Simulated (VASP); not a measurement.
# WSe2 in VASP: single point with PBE

Aim: the single point of WSe2 with PBE.

All numbers are computed with VASP 6.6.1; they aren't measurements. Logs are shortened: lines on timing, memory, paths and dates and some standing lists are left out, and cuts for length are marked.

**1. The cell of the first run**

The cell holds a slab with vacuum, 3 atoms: a = 3.314 Å, b = 3.314 Å, c = 31.238 Å, α = 90.00°, β = 90.00°, γ = 120.00°.

**2. Single point, PBE**

The input, INCAR:

```
PREC = Accurate ; ENCUT = 520
EDIFF = 1E-6 ; ISMEAR = 0
SIGMA = 0.01 ; LREAL = F
LASPH = T ; NELM = 60
ALGO = Normal ; ISIF = 2
LWAVE = F ; LCHARG = F
LDIPOL = T ; IDIPOL = 3
DIPOL = 0.5 0.5 0.288 ; GGA = PE
NBANDS = 20
```

The input, KPOINTS:

```
regular mesh
0
Gamma
  9 9 1
```

The input, POSCAR:

```
WSe2
1.0
    3.3144224081      0.0000000000      0.0000000000
   -1.6572112040      2.8703740043      0.0000000000
    0.0000000000      0.0000000000     31.2377754424
W Se
1 2
Direct
    0.3333333333      0.6666666667      0.2881127056
    0.6666666667      0.3333333333      0.3412818171
    0.6666666667      0.3333333333      0.2349435941
```

Potentials or basis: VASP PAW PBE potentials, release 64 (W_sv, Se).

Launch:

```
$ cat potpaw_PBE.64/W_sv/POTCAR potpaw_PBE.64/Se/POTCAR > POTCAR
$ mpirun -np 1 vasp_std > vasp.out
```

OUTCAR:

```text
PREC = Accurate
   ENCUT = 520
   EDIFF = 1E-6
   ISMEAR = 0
   LREAL = F
   LASPH = T
   NELM = 60
   ISIF = 2
   GGA = PE

 ion  position               nearest neighbor table
   1  0.333  0.667  0.288-   2 2.53   3 2.53   2 2.53   3 2.53   2 2.53   3 2.53
   2  0.667  0.333  0.341-   1 2.53   1 2.53   1 2.53
   3  0.667  0.333  0.235-   1 2.53   1 2.53   1 2.53

  LATTYP: Found a hexagonal cell.
 ALAT       =     3.3144224081
 C/A-ratio  =     9.4248021514

  Lattice vectors:

 A1 = (   3.3144224081,   0.0000000000,   0.0000000000)
 A2 = (  -1.6572112040,   2.8703740043,   0.0000000000)
 A3 = (   0.0000000000,   0.0000000000,  31.2377754424)

Analysis of symmetry for initial positions (statically):
=====================================================================
 Subroutine PRICEL returns:
 Original cell was already a primitive cell.

 Routine SETGRP: Setting up the symmetry group for a
 hexagonal supercell.

 Subroutine GETGRP returns: Found 12 space group operations
 (whereof  6 operations were pure point group operations)
 out of a pool of 24 trial point group operations.

The static configuration has the point symmetry C_3v.
 The point group associated with its full space group is D_3h.

Analysis of symmetry for dynamics (positions and initial velocities):
=====================================================================
 Subroutine PRICEL returns:
 Original cell was already a primitive cell.

 Routine SETGRP: Setting up the symmetry group for a
 hexagonal supercell.

 Subroutine GETGRP returns: Found 12 space group operations
 (whereof  6 operations were pure point group operations)
 out of a pool of 24 trial point group operations.

The dynamic configuration has the point symmetry C_3v.
 The point group associated with its full space group is D_3h.

 Subroutine INISYM returns: Found 12 space group operations
 (whereof  6 operations are pure point group operations),
 and found     1 'primitive' translations

----------------------------------------------------------------------------------------

                                     Primitive cell

  volume of cell :     297.1847

  direct lattice vectors                    reciprocal lattice vectors
     3.314422408  0.000000000  0.000000000     0.301711694  0.174193328  0.000000000
    -1.657211204  2.870374004  0.000000000     0.000000000  0.348386656  0.000000000
     0.000000000  0.000000000 31.237775442     0.000000000  0.000000000  0.032012523

[... 78 lines left out ...]
   ISIF   =      2    stress and relaxation
   ISYM   =      2    0-nonsym 1-usesym 2-fastsym
   POTIM  = 0.5000    time-step for ionic-motion
   TEBEG  =    0.0;   TEEND  =   0.0 temperature during run
   PSTRESS=    0.0 pullay stress
   NELECT =      26.0000    total number of electrons
   NUPDOWN=      -1.0000    fix difference up-down
   EMIN   =  10.00;   EMAX   =-10.00  energy-range for DOS
   EFERMI =   0.00;   METHOD = LEGACY
   ISMEAR =     0;   SIGMA  =   0.01  broadening in eV -4-tet -1-fermi 0-gaus
   EFERMI_NEDOS =   21; number of points for ismear=-14 and -15
   IALGO  =     38    algorithm
   IMIX   =      4    mixing-type and parameters
     AMIX     =   0.40;   BMIX     =  1.00
     AMIX_MAG =   1.60;   BMIX_MAG =  1.00
  volume/ion in A,a.u.               =      99.06       668.50
  Fermi-wavevector in a.u.,A,eV,Ry     =   0.726759  1.373376  7.186308  0.528179
  Thomas-Fermi vector in A             =   1.817813
   LORBIT       =      0    0 simple, 1 ext, 2 COOP (PROOUT), +10 PAW based schemes
   GGA     = PE    functional components
   LHFCALC =     F    Hartree Fock is set to
   AEXX    =    0.0000 exact exchange contribution
   IVDW    =     0    specifies the selected vdW correction
   LEPSILON=     F    determine dielectric tensor
   LRPA    =     F    only Hartree local field effects (RPA)
 non-spin polarized calculation
 Gauss-broadening in eV      SIGMA  =   0.01
  energy-cutoff  :      520.00
  volume of cell :      297.18
 maximum number of plane-waves:      8028
 NGX is ok and might be reduce to    28
   NGX = 13   NGY = 13   NGZ =117

 dipolmoment           0.000000      0.000000     -0.000001 electrons x Angstroem

 number of electron      26.0000000 magnetization

 dipolmoment           0.000000      0.000000      0.000002 electrons x Angstroem

 Free energy of the ion-electron system (eV)
  ---------------------------------------------------
  ext. energy  EPLUGINS =         0.00000000
  ---------------------------------------------------
  free energy    TOTEN  =       -21.61450573 eV

  energy without entropy =      -21.61450573  energy(sigma->0) =      -21.61450573

 E-fermi :  -2.7105     XC(G=0):  -2.5745

 val. band max:       -2.8564482044   @ k =   0.3333   0.3333   0.0000
 cond. band min:      -1.3269423850   @ k =   0.3333   0.3333   0.0000
 fundamental gap:      1.5295058194
 Fermi energy:        -2.7104682019

 k-point     1 :       0.0000    0.0000    0.0000
  band No.  band energies     occupation
      1     -76.8990      2.00000
      2     -41.1290      2.00000
      3     -41.0273      2.00000
      4     -41.0273      2.00000
      5     -17.6149      2.00000
      6     -16.3171      2.00000
[... 265 lines left out ...]
     19       3.5548      0.00000
     20       5.8161      0.00000

------------------------ aborting loop because EDIFF is reached ----------------------------------------

 vacuum level on the upper side and lower side of the slab       (xc-potential included)        -0.007        -0.007

  FORCE on cell =-STRESS in cart. coord.  units (eV):
  Direction    XX          YY          ZZ          XY          YZ          ZX
  --------------------------------------------------------------------------------------
  -------------------------------------------------------------------------------------
  Total        0.6703285      0.6703285      1.2762111      0.0000000     -0.0000000      0.0000000
  in kB        3.6138641      3.6138641      6.8802885      0.0000000     -0.0000000      0.0000000
  external PRESSURE =       4.7026722 kB  Pullay stress =       0.0000000 kB

 VOLUME and BASIS-vectors are now :
 -----------------------------------------------------------------------------
  energy-cutoff  :      520.00
  volume of cell :      297.18
      direct lattice vectors                 reciprocal lattice vectors
     3.314422408  0.000000000  0.000000000     0.301711694  0.174193328  0.000000000
    -1.657211204  2.870374004  0.000000000     0.000000000  0.348386656  0.000000000
     0.000000000  0.000000000 31.237775442     0.000000000  0.000000000  0.032012523

 POSITION                                       TOTAL-FORCE (eV/Angst)
 -----------------------------------------------------------------------------------
     -0.00000      1.91358      9.00000        -0.000000     -0.000000      0.000000
      1.65721      0.95679     10.66088         0.000000      0.000000      0.387519
      1.65721      0.95679      7.33912         0.000000      0.000000     -0.387519
 -----------------------------------------------------------------------------------
    total drift:                                0.000000     -0.000000      0.000043

  FREE ENERGIE OF THE ION-ELECTRON SYSTEM (eV)
  ---------------------------------------------------
  free  energy   TOTEN  =       -21.6145057321 eV

  energy  without entropy=      -21.6145057321  energy(sigma->0) =      -21.61450573

 vacuum level on the upper side and lower side of the slab         2.259         2.259
```

OSZICAR:

```text
N       E                     dE             d eps       ncg     rms          rms(c)
DAV:   1     0.179752587032E+03    0.17975E+03   -0.12311E+04   584   0.959E+02
DAV:   2    -0.468029030074E+01   -0.18443E+03   -0.17946E+03   672   0.209E+02
DAV:   3    -0.223366519444E+02   -0.17656E+02   -0.17576E+02   700   0.649E+01
[... 14 lines left out ...]
DAV:  18    -0.216144939998E+02   -0.13660E-04   -0.47714E-07   480   0.249E-03    0.945E-04
DAV:  19    -0.216145000745E+02   -0.60747E-05   -0.16406E-07   448   0.144E-03    0.562E-04
DAV:  20    -0.216145030552E+02   -0.29808E-05   -0.64381E-08   436   0.615E-04    0.266E-04
DAV:  21    -0.216145047894E+02   -0.17342E-05   -0.36149E-08   384   0.433E-04    0.322E-04
DAV:  22    -0.216145057321E+02   -0.94272E-06   -0.20790E-08   388   0.450E-04
   1 F= -.21614506E+02 E0= -.21614506E+02  d E =-.393655E-96
```

stdout:

```text
POSCAR found type information on POSCAR W Se
 POSCAR found :  2 types and       3 ions
 scaLAPACK will be used
 LDA part: xc-table for (Slater+PW92), standard interpolation
 POSCAR, INCAR and KPOINTS ok, starting setup
 FFT: planning ... GRIDC
 FFT: planning ... GRID_SOFT
 FFT: planning ... GRID
 WAVECAR not read
 entering main loop
```

Wall time 1.9 min (1 thread of Intel Xeon 6975P-C (Granite Rapids), shared host); peak memory 0.45 GiB.

Results:

```
Free energy            : -21.6145 eV
Largest force          : 0.388 eV/Å
Band gap on the k mesh : 1.53 eV, direct
```

Forces on the atoms (eV/Å):
```
W    0.000  0.000  0.000
Se   0.000  0.000  0.388
Se   0.000  0.000 -0.388
```

Caveat: spin-orbit coupling is left out, which moves the levels of the heavy elements.
